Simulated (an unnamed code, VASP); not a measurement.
**TePb in VASP and in the unnamed code**

```
CELL_PARAMETERS angstrom
0.06536 3.26784 3.26784
3.26784 0.06536 3.26784
3.33319 3.33319 0.00000
ATOMIC_POSITIONS crystal
Pb 0.00000 0.00000 0.00000
Te 0.50000 0.50000 0.50000
```

Change from the starting cell: shear_xy strain +4.0%.

Alike in both runs: task single point; functional r2SCAN; k mesh 8 × 8 × 8; no spin polarisation.

|  | VASP | unnamed code |
| --- | --- | --- |
| version | VASP 6.6.1 | unnamed code |
| potentials or method | VASP PAW PBE potentials, release 64 (Pb_d, Te) | plane waves, PAW |
| plane-wave cutoff (eV) | 520 | 500 |
| occupations | gaussian, width 0.01 eV | fixed |
| valence electrons in the cell | 20 | 30 |

```tsv
	VASP	unnamed code	unnamed code less VASP
gap on the k mesh at the Fermi level (eV)	0.87	0.87	-0.003
pressure (GPa)	0.0	0.0	+0.01
traceless stress, the component that is largest in VASP (GPa)	-0.62	-0.62	0.000
```

VASP's potentials were made for PBE, not for r2SCAN. VASP's potentials hold 20 valence electrons a cell and the unnamed code's 30, so a difference there can come from the potentials and not from the codes.

Spin-orbit coupling is off throughout.

How long it took:

|  | VASP | unnamed code |
| --- | --- | --- |
| wall time | not given | 11 s |
| run on | 1 core | 2 threads |
| processor | Intel Xeon 8259CL | not recorded |
| launch command | `mpirun -np 1 vasp_std > vasp.out` | `dft run input.yaml --threads 2 --pin off --max-ram 2211MiB --backend cpu --events-out ev --progress --plain --runs-dir out` |

Each time is that of a single run on a host shared with other jobs, which can slow it. A run may also have computed things that aren't shown. The unnamed code was a development build.
